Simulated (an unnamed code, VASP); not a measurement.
**Two plane-wave programs on AsP**

```
P As
1.0
     3.42372    0.00000    0.00000
    -1.71186    2.96503    0.00000
     0.00000    0.00000   20.14782
P As
1 1
Direct
  0.33333 0.66667 0.28906
  0.66667 0.33333 0.22335
```

Alike in both runs: task single point; functional PBE; dispersion D3(BJ); k mesh 9 × 9 × 1; occupations gaussian, width 0.05 eV; no spin polarisation.

```csv
,VASP,unnamed code
version,VASP 6.6.1,unnamed code
potentials or method,"VASP PAW PBE potentials, release 64 (P, As), cutoff 400 eV","scalar-relativistic, plane waves, PAW"
valence electrons in the cell,10,20
```

|  | VASP | unnamed code | unnamed code less VASP |
| --- | --- | --- | --- |
| gap on the k mesh at the Fermi level (eV) | 1.77 | 1.77 | -0.003 |
| least direct gap on the mesh (eV) | 2.35 | 2.35 | -0.003 |
| rms of the force components (eV/Å) | 0.018 | 0.000 | -0.0178 |

Atom by atom the forces differ by 0.018 eV/Å (rms over components). VASP's potentials hold 10 valence electrons a cell and the unnamed code's 20, so a difference there can come from the potentials and not from the codes.

How long it took:

|  | VASP | unnamed code |
| --- | --- | --- |
| wall time | not given | 3.8 s |
| run on | 1 core | 1 thread |
| processor | Intel Xeon 8259CL | Arm Neoverse V1 |
| launch command | `mpirun -np 1 vasp_std > vasp.out` | `dft run input.yaml --threads 1 --pin off --max-ram 3072MiB --backend cpu --events-out ev --progress --plain --runs-dir out` |

Each time is that of a single run on a host shared with other jobs, which can slow it. A time includes anything else that the run computed. The unnamed code was a development build. These times show the scale of the cost.
